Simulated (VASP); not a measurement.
A run of VASP 6.6.1 is set up as follows.

The input POSCAR:

```
Ni
1.0
    0.0000000000      1.7330608651      1.7330608651
    1.7330608651      0.0000000000      1.7330608651
    1.7330608651      1.7330608651      0.0000000000
Ni
1
Direct
    0.0000000000      0.0000000000      0.0000000000
```

The input INCAR.step1:

```
PREC = Accurate ; ENCUT = 520
ISMEAR = -1 ; SIGMA = 0.1
LREAL = F ; LASPH = T
NELM = 100 ; NBANDS = 11
GGA = PE ; ALGO = Normal
EDIFF = 1E-4 ; LWAVE = T
LCHARG = F
```

Contents of INCAR.step2:

```
PREC = Accurate ; ENCUT = 520
EDIFF = 1E-6 ; ISMEAR = -1
SIGMA = 0.1 ; LREAL = F
LASPH = T ; NELM = 100
ALGO = Normal ; ISIF = 2
LWAVE = F ; LCHARG = F
METAGGA = R2SCAN ; LMIXTAU = T
NBANDS = 11 ; ISTART = 1
```

Contents of KPOINTS:

```
regular mesh
0
Gamma
  12 12 12
```

Potentials or basis: VASP PAW PBE potentials, release 64 (Ni).

Run with:

```sh
$ cat potpaw_PBE.64/Ni/POTCAR > POTCAR
$ cp INCAR.step1 INCAR
$ mpirun -np 1 vasp_std > vasp.out
$ cp INCAR.step2 INCAR
$ mpirun -np 1 vasp_std > vasp.out
```

Q: Predict the pressure.

A: 0.5 GPa.

Q: Estimate the band gap on the k mesh.

A: Zero (band 5 reaches 9.81 eV, above the bottom of band 6 at 8.69 eV).

Caveat: the PAW data sets were made with another functional, which shifts forces and pressure a little; the run has no spin polarisation. Spin polarisation is off, so any magnetic state and its effect on volume and gap are missing.

Timing: the r2SCAN single point behind this needed 14 s of wall time on one MPI rank of Intel Xeon 6975P-C (Granite Rapids). The host was shared, so the time is rough.
